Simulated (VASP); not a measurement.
# Zr3S2 (R32) in VASP: a series of runs

The runs below take Zr3S2 through single point, with PBEsol.

Program: VASP 6.6.1. These are calculated values, not measurements. Logs are shortened: lines on timing, memory, paths and dates and some standing lists are left out, and cuts for length are marked.

## (1) The cell of the first run

It takes space group R32 (No. 155, trigonal). Conventional cell: a = 5.872 Å, b = 5.872 Å, c = 10.304 Å, α = 90.00°, β = 90.00°, γ = 120.00°. Zr (site symmetry 2) has 4 S at 2.60 to 2.61 Å and 8 Zr at 3.37 to 3.44 Å within 3.5 Å. S (site symmetry 3) has 6 Zr at 2.60 to 2.61 Å and 4 S at 3.39 to 3.40 Å within 3.5 Å.

## (2) Single point, PBEsol (strain +0.025 along x and y, +0.000 along z)

The input, INCAR:

```
PREC = Accurate
ENCUT = 520
EDIFF = 1E-7
ISMEAR = 0
SIGMA = 0.15
LREAL = F
LASPH = T
NELM = 60
ALGO = Normal
ISIF = 2
LWAVE = F
LCHARG = F
GGA = PS
NBANDS = 32
```

The input, KPOINTS:

```
regular mesh
0
Gamma
  12 12 12
```

The input, POSCAR:

```
Zr3S2
1.0
    2.9361872663      1.6952085086      3.4346976991
   -2.9361872663      1.6952085086      3.4346976991
    0.0000000000     -3.3904170171      3.4346976991
Zr S
3 2
Direct
    0.1618381745      0.8381618255      0.5000000000
    0.5000000000      0.1618381745      0.8381618255
    0.8381618255      0.5000000000      0.1618381745
    0.3349612447      0.3349612447      0.3349612447
    0.6650387553      0.6650387553      0.6650387553
```

Potentials or basis: VASP PAW PBE potentials, release 64 (Zr_sv, S).

The run is started by

```sh
$ cat potpaw_PBE.64/Zr_sv/POTCAR potpaw_PBE.64/S/POTCAR > POTCAR
$ mpirun -np 1 vasp_std > vasp.out
```

OUTCAR:

```text
PREC = Accurate
   ENCUT = 520
   EDIFF = 1E-7
   ISMEAR = 0
   LREAL = F
   LASPH = T
   NELM = 60
   ISIF = 2
   GGA = PS

 ion  position               nearest neighbor table
   1  0.162  0.838  0.500-   4 2.60   5 2.60   5 2.61   4 2.61   2 3.37   3 3.37   3 3.37   2 3.37
                             3 3.44   2 3.44   3 3.44   2 3.44
   2  0.500  0.162  0.838-   4 2.60   5 2.60   4 2.61   5 2.61   1 3.37   1 3.37   3 3.37   3 3.37
                             1 3.44   3 3.44   3 3.44   1 3.44
   3  0.838  0.500  0.162-   5 2.60   4 2.60   5 2.61   4 2.61   1 3.37   1 3.37   2 3.37   2 3.37
                             1 3.44   2 3.44   2 3.44   1 3.44
   4  0.335  0.335  0.335-   2 2.60   1 2.60   3 2.60   2 2.61   3 2.61   1 2.61
   5  0.665  0.665  0.665-   3 2.60   1 2.60   2 2.60   3 2.61   2 2.61   1 2.61

  LATTYP: Found a trigonal (rhomboedric) cell.
 ALAT       =     4.8261864691
 COS(alpha) =     0.2597314448

  Lattice vectors:

 A1 = (   2.9361872663,   1.6952085086,   3.4346976991)
 A2 = (  -2.9361872663,   1.6952085086,   3.4346976991)
 A3 = (   0.0000000000,  -3.3904170171,   3.4346976991)

Analysis of symmetry for initial positions (statically):
=====================================================================
 Subroutine PRICEL returns:
 Original cell was already a primitive cell.

 Routine SETGRP: Setting up the symmetry group for a
 trigonal (rhombohedral) supercell.

 Subroutine GETGRP returns: Found  6 space group operations
 (whereof  6 operations were pure point group operations)
 out of a pool of 12 trial point group operations.

The static configuration has the point symmetry D_3 .

Analysis of symmetry for dynamics (positions and initial velocities):
=====================================================================
 Subroutine PRICEL returns:
 Original cell was already a primitive cell.

 Routine SETGRP: Setting up the symmetry group for a
 trigonal (rhombohedral) supercell.

 Subroutine GETGRP returns: Found  6 space group operations
 (whereof  6 operations were pure point group operations)
 out of a pool of 12 trial point group operations.

The dynamic configuration has the point symmetry D_3 .

 Subroutine INISYM returns: Found  6 space group operations
 (whereof  6 operations are pure point group operations),
 and found     1 'primitive' translations

----------------------------------------------------------------------------------------

                                     Primitive cell

  volume of cell :     102.5762

  direct lattice vectors                    reciprocal lattice vectors
     2.936187266  1.695208509  3.434697699     0.170288866  0.098316323  0.097048813
    -2.936187266  1.695208509  3.434697699    -0.170288866  0.098316323  0.097048813
     0.000000000 -3.390417017  3.434697699     0.000000000 -0.196632645  0.097048813

  length of vectors
     4.826186469  4.826186469  4.826186469     0.219278064  0.219278064  0.219278064

  position of ions in fractional coordinates (direct lattice)
     0.161838174  0.838161826  0.500000000
     0.500000000  0.161838174  0.838161826
     0.838161826  0.500000000  0.161838174
     0.334961245  0.334961245  0.334961245
     0.665038755  0.665038755  0.665038755

  ion indices of the primitive-cell ions
   primitive index   ion index
                 1           1
                 2           2
                 3           3
                 4           4
                 5           5

----------------------------------------------------------------------------------------

 KPOINTS: regular mesh

Automatic generation of k-mesh.
 Grid dimensions read from file:
 generate k-points for:   12   12   12

 Generating k-lattice:

  Cartesian coordinates                     Fractional coordinates (reciprocal lattice)
     0.014190739  0.008193027  0.008087401     0.083333333 -0.000000000 -0.000000000
    -0.014190739  0.008193027  0.008087401    -0.000000000  0.083333333 -0.000000000
     0.000000000 -0.016386054  0.008087401    -0.000000000 -0.000000000  0.083333333

  Length of vectors
     0.018273172  0.018273172  0.018273172

  Shift w.r.t. Gamma in fractional coordinates (k-lattice)
     0.000000000  0.000000000  0.000000000

 Subroutine IBZKPT returns following result:
 ===========================================

 Found    189 irreducible k-points:

 Following reciprocal coordinates:
            Coordinates               Weight
  0.000000  0.000000  0.000000      1.000000
  0.083333  0.000000  0.000000      6.000000
  0.166667  0.000000  0.000000      6.000000
  0.250000  0.000000 -0.000000      6.000000
  0.333333  0.000000 -0.000000      6.000000
  0.416667  0.000000  0.000000      6.000000
[... 16 lines left out ...]
  0.500000  0.166667 -0.000000     12.000000
 -0.416667  0.166667 -0.000000     12.000000
 [... further k-points ...]
   k-points           NKPTS =    189   k-points in BZ     NKDIM =    189   number of bands    NBANDS=     32
   number of dos      NEDOS =    301   number of ions     NIONS =      5
   total plane-waves  NPLWV =  46656
   dimension x,y,z NGX =    36 NGY =   36 NGZ =   36
   dimension x,y,z NGXF=    72 NGYF=   72 NGZF=   72
   ions per type =               3   2
   NGX,Y,Z   is equivalent  to a cutoff of  12.40, 12.40, 12.40 a.u.
   NGXF,Y,Z  is equivalent  to a cutoff of  24.80, 24.80, 24.80 a.u.
 SYSTEM =  unknown system
   PREC   = accura    normal or accurate (medium, high low for compatibility)
   ISTART =      0    job   : 0-new  1-cont  2-samecut
   ICHARG =      2    charge: 1-file 2-atom 10-const
   ISPIN  =      1    spin polarized calculation?
   LNONCOLLINEAR =      F non collinear calculations
   LSORBIT =      F    spin-orbit coupling
   LASPH  =      T    aspherical Exc in radial PAW
   ENCUT  =  520.0 eV  38.22 Ry    6.18 a.u.   8.97  8.97  8.97*2*pi/ulx,y,z
   NELM   =     60;   NELMIN=  2; NELMDL= -5     # of ELM steps
   EDIFF  = 0.1E-06   stopping-criterion for ELM
   LREAL  =      F    real-space projection
   EDIFFG = 0.1E-05   stopping-criterion for IOM
   NSW    =      0    number of steps for IOM
   IBRION =     -1    ionic relax: 0-MD 1-quasi-New 2-CG
   NFREE  =      0    steps in history (QN), initial steepest desc. (CG)
   ISIF   =      2    stress and relaxation
   ISYM   =      2    0-nonsym 1-usesym 2-fastsym
   POTIM  = 0.5000    time-step for ionic-motion
   TEBEG  =    0.0;   TEEND  =   0.0 temperature during run
   PSTRESS=    0.0 pullay stress
   NELECT =      48.0000    total number of electrons
   NUPDOWN=      -1.0000    fix difference up-down
   EMIN   =  10.00;   EMAX   =-10.00  energy-range for DOS
   EFERMI =   0.00;   METHOD = LEGACY
   ISMEAR =     0;   SIGMA  =   0.15  broadening in eV -4-tet -1-fermi 0-gaus
   EFERMI_NEDOS =   21; number of points for ismear=-14 and -15
   IALGO  =     38    algorithm
   IMIX   =      4    mixing-type and parameters
     AMIX     =   0.40;   BMIX     =  1.00
     AMIX_MAG =   1.60;   BMIX_MAG =  1.00
  volume/ion in A,a.u.               =      20.52       138.44
  Fermi-wavevector in a.u.,A,eV,Ry     =   1.270983  2.401809 21.978817  1.615397
  Thomas-Fermi vector in A             =   2.403941
   LORBIT       =      0    0 simple, 1 ext, 2 COOP (PROOUT), +10 PAW based schemes
   GGA     = PS    functional components
   LHFCALC =     F    Hartree Fock is set to
   AEXX    =    0.0000 exact exchange contribution
   IVDW    =     0    specifies the selected vdW correction
   LEPSILON=     F    determine dielectric tensor
   LRPA    =     F    only Hartree local field effects (RPA)
 non-spin polarized calculation
 Gauss-broadening in eV      SIGMA  =   0.15
  energy-cutoff  :      520.00
  volume of cell :      102.58
 maximum number of plane-waves:      2782
   NGX = 17   NGY = 17   NGZ = 17

 number of electron      47.9999998 magnetization

 Free energy of the ion-electron system (eV)
  ---------------------------------------------------
  ext. energy  EPLUGINS =         0.00000000
  ---------------------------------------------------
  free energy    TOTEN  =       -41.85206259 eV

  energy without entropy =      -41.82305650  energy(sigma->0) =      -41.83755955

 E-fermi :   8.6649     XC(G=0): -11.0053

 val. band max:        8.6583150279   @ k =   0.2500   0.1667   0.1667
 cond. band min:       8.6677635899   @ k =   0.5000   0.1667   0.0833
 fundamental gap:      0.0094485620
 Fermi energy:         8.6648981829

 k-point     1 :       0.0000    0.0000    0.0000
  band No.  band energies     occupation
      1     -40.3546      2.00000
      2     -40.2812      2.00000
      3     -40.2812      2.00000
      4     -18.5516      2.00000
      5     -18.5516      2.00000
      6     -18.5252      2.00000
[... 24 lines left out ...]
     31      11.8705      0.00000
     32      12.0160      0.00000

 k-point     2 :       0.0833    0.0000    0.0000
  band No.  band energies     occupation
      1     -40.3533      2.00000
      2     -40.2836      2.00000
      3     -40.2802      2.00000
      4     -18.5771      2.00000
      5     -18.5479      2.00000
      6     -18.5396      2.00000
[... 24 lines left out ...]
     31      12.0190      0.00000
     32      12.0759      0.00000

 k-point     3 :       0.1667    0.0000    0.0000
  band No.  band energies     occupation
      1     -40.3495      2.00000
      2     -40.2874      2.00000
      3     -40.2801      2.00000
      4     -18.6021      2.00000
      5     -18.5702      2.00000
      6     -18.5563      2.00000
[... 24 lines left out ...]
     31      12.0091      0.00000
     32      12.2920      0.00000

 k-point     4 :       0.2500    0.0000   -0.0000
  band No.  band energies     occupation
      1     -40.3434      2.00000
      2     -40.2929      2.00000
      3     -40.2806      2.00000
      4     -18.6207      2.00000
      5     -18.5927      2.00000
      6     -18.5630      2.00000
[... 24 lines left out ...]
     31      11.9717      0.00000
     32      12.2874      0.00000

 k-point     5 :       0.3333    0.0000   -0.0000
  band No.  band energies     occupation
      1     -40.3356      2.00000
      2     -40.2999      2.00000
      3     -40.2812      2.00000
      4     -18.6332      2.00000
      5     -18.6101      2.00000
      6     -18.5552      2.00000
[... 584 lines left out ...]
     31      12.0853      0.00000
     32      12.2851      0.00000

 k-point    22 :       0.4167    0.1667    0.0000
  band No.  band energies     occupation
      1     -40.3282      2.00000
      2     -40.3045      2.00000
      3     -40.2838      2.00000
      4     -18.6584      2.00000
      5     -18.5964      2.00000
      6     -18.5845      2.00000
[... 24 lines left out ...]
     31      12.0103      0.00000
     32      12.3408      0.00000

 k-point    23 :       0.5000    0.1667   -0.0000
  band No.  band energies     occupation
      1     -40.3194      2.00000
      2     -40.3116      2.00000
      3     -40.2855      2.00000
      4     -18.6499      2.00000
      5     -18.5963      2.00000
      6     -18.5779      2.00000
[... 24 lines left out ...]
     31      11.8755      0.00000
     32      12.3246      0.00000

 k-point    24 :      -0.4167    0.1667   -0.0000
  band No.  band energies     occupation
      1     -40.3199      2.00000
      2     -40.3099      2.00000
      3     -40.2867      2.00000
      4     -18.6373      2.00000
      5     -18.6027      2.00000
      6     -18.5588      2.00000
[... 24 lines left out ...]
     31      11.7010      0.00000
     32      12.2171      0.00000

 [... further k-points ...]

------------------------ aborting loop because EDIFF is reached ----------------------------------------

  FORCE on cell =-STRESS in cart. coord.  units (eV):
  Direction    XX          YY          ZZ          XY          YZ          ZX
  --------------------------------------------------------------------------------------
  -------------------------------------------------------------------------------------
  Total       -4.0109682     -4.0109682     -2.6910932      0.0000000     -0.0000000      0.0000000
  in kB      -62.6488576    -62.6488575    -42.0332218      0.0000000     -0.0000000      0.0000000
  external PRESSURE =     -55.7769790 kB  Pullay stress =       0.0000000 kB

 VOLUME and BASIS-vectors are now :
 -----------------------------------------------------------------------------
  energy-cutoff  :      520.00
  volume of cell :      102.58
      direct lattice vectors                 reciprocal lattice vectors
     2.936187266  1.695208509  3.434697699     0.170288866  0.098316323  0.097048813
    -2.936187266  1.695208509  3.434697699    -0.170288866  0.098316323  0.097048813
     0.000000000 -3.390417017  3.434697699     0.000000000 -0.196632645  0.097048813

 POSITION                                       TOTAL-FORCE (eV/Angst)
 -----------------------------------------------------------------------------------
     -1.98581      0.00000      5.15205         0.148284     -0.000000     -0.000000
      0.99291     -1.71976      5.15205        -0.074142      0.128417      0.000000
      0.99291      1.71976      5.15205        -0.074142     -0.128417      0.000000
      0.00000      0.00000      3.45147         0.000000     -0.000000     -0.020015
      0.00000      0.00000      6.85262         0.000000      0.000000      0.020015
 -----------------------------------------------------------------------------------
    total drift:                               -0.000000     -0.000000      0.000000

  FREE ENERGIE OF THE ION-ELECTRON SYSTEM (eV)
  ---------------------------------------------------
  free  energy   TOTEN  =       -41.8520625896 eV

  energy  without entropy=      -41.8230565031  energy(sigma->0) =      -41.83755955
```

Run time: 7.8 min. Hardware: 1 thread of Intel Xeon Platinum 8259CL at 2.50GHz (Skylake/Cascade Lake), shared host; peak memory 0.55 GiB.

What came out:

```yaml
Free_energy: -41.8521 eV
Pressure: -5.6 GPa
Largest_force: 0.148 eV/Å
Band_gap_on_the_k_mesh: zero (bands 24 and 25 overlap by 0.32 eV)
```

Forces in eV/Å, atoms in the order of the input:
```
Zr   0.148  0.000  0.000
Zr  -0.074  0.128  0.000
Zr  -0.074 -0.128  0.000
S    0.000  0.000 -0.020
S    0.000  0.000  0.020
```

Stress tensor (GPa, compression positive):
```
-6.26  0.00  0.00
 0.00 -6.26  0.00
 0.00  0.00 -4.20
```

Levels at points of the mesh, in eV from the Fermi level:
```tsv
k point	band 20	band 21	band 22	band 23	band 24	band 25	band 26	band 27	band 28	band 29
(0.00, 0.00, 0.00)	-4.13	-2.54	-1.85	0.12	0.12	0.69	0.69	2.13	2.73	2.73
(0.50, 0.00, 0.00)	-3.77	-1.18	-1.07	-0.85	-0.68	-0.10	1.05	1.72	1.81	2.38
(0.50, 0.50, 0.00)	-3.78	-1.84	-1.26	-0.78	-0.23	0.07	0.86	1.84	1.98	2.14
(0.50, 0.50, 0.50)	-4.37	-0.75	-0.25	-0.22	-0.22	0.29	0.29	1.06	1.06	2.27
```

Caveat: the cell differs from its parent crystal (strain +0.025 along x and y, +0.000 along z); the cell stands under tension; the PAW data sets were made with another functional, which shifts forces and pressure a little.

## (3) Single point, PBEsol (strain +0.050 along x and y, +0.050 along z)

The input, INCAR:

```
SYSTEM = Zr3S2
  PREC = Accurate
  ENCUT = 520
  EDIFF = 1E-6
  ISMEAR = 0
  SIGMA = 0.15
  LREAL = .False.
  LASPH = .True.
  NELM = 100
  ALGO = Normal
  ISIF = 2
  LWAVE = .False.
  LCHARG = .False.
  GGA = PS
  NBANDS = 32
```

The input, KPOINTS:

```
Automatic mesh
0
Gamma
  12 12 12
  0 0 0
```

POSCAR, as its differences from that of step 2:

```diff
@@ -2,5 +2,5 @@
 1.0
-    2.9361872663      1.6952085086      3.4346976991
-   -2.9361872663      1.6952085086      3.4346976991
-    0.0000000000     -3.3904170171      3.4346976991
+    3.0078015898      1.7365550576      3.6064325840
+   -3.0078015898      1.7365550576      3.6064325840
+    0.0000000000     -3.4731101151      3.6064325841
 Zr S
```

Potentials or basis: VASP PAW PBE potentials, release 64 (Zr_sv, S).

The run is started by

```sh
$ cat potpaw_PBE.64/Zr_sv/POTCAR potpaw_PBE.64/S/POTCAR > POTCAR
$ mpirun -np 1 vasp_std > vasp.out
```

Run time: 5 min. Hardware: 1 thread of Intel Xeon 6975P-C (Granite Rapids), shared host; peak memory 0.63 GiB.

It converged, with:

| Item | Value |
| --- | --- |
| Free energy | -41.1968 eV |
| Pressure | -14.0 GPa |
| Largest force | 0.304 eV/Å |
| Band gap on the k mesh | zero (bands 24 and 25 overlap by 0.31 eV) |

Forces on the atoms (eV/Å):
```
Zr   0.304  0.000  0.000
Zr  -0.152  0.263  0.000
Zr  -0.152 -0.263  0.000
S    0.000  0.000 -0.028
S    0.000  0.000  0.028
```

Stress tensor (GPa, compression positive):
```
-13.72   0.00   0.00
  0.00 -13.72   0.00
  0.00   0.00 -14.53
```

Levels at points of the mesh, in eV from the Fermi level:
```tsv
k point	band 21	band 22	band 23	band 24	band 25	band 26	band 27	band 28
(0.00, 0.00, 0.00)	-2.45	-1.58	0.08	0.08	0.63	0.63	1.76	2.41
(0.50, 0.00, 0.00)	-1.10	-1.01	-0.72	-0.58	-0.14	0.94	1.53	1.59
(0.50, 0.50, 0.00)	-1.60	-1.07	-0.77	-0.23	-0.01	0.84	1.68	1.80
(0.50, 0.50, 0.50)	-0.69	-0.38	-0.14	-0.14	0.34	0.34	0.96	0.96
```

Caveat: the cell differs from its parent crystal (strain +0.050 along x and y, +0.050 along z); the cell stands under tension; the PAW data sets were made with another functional, which shifts forces and pressure a little.
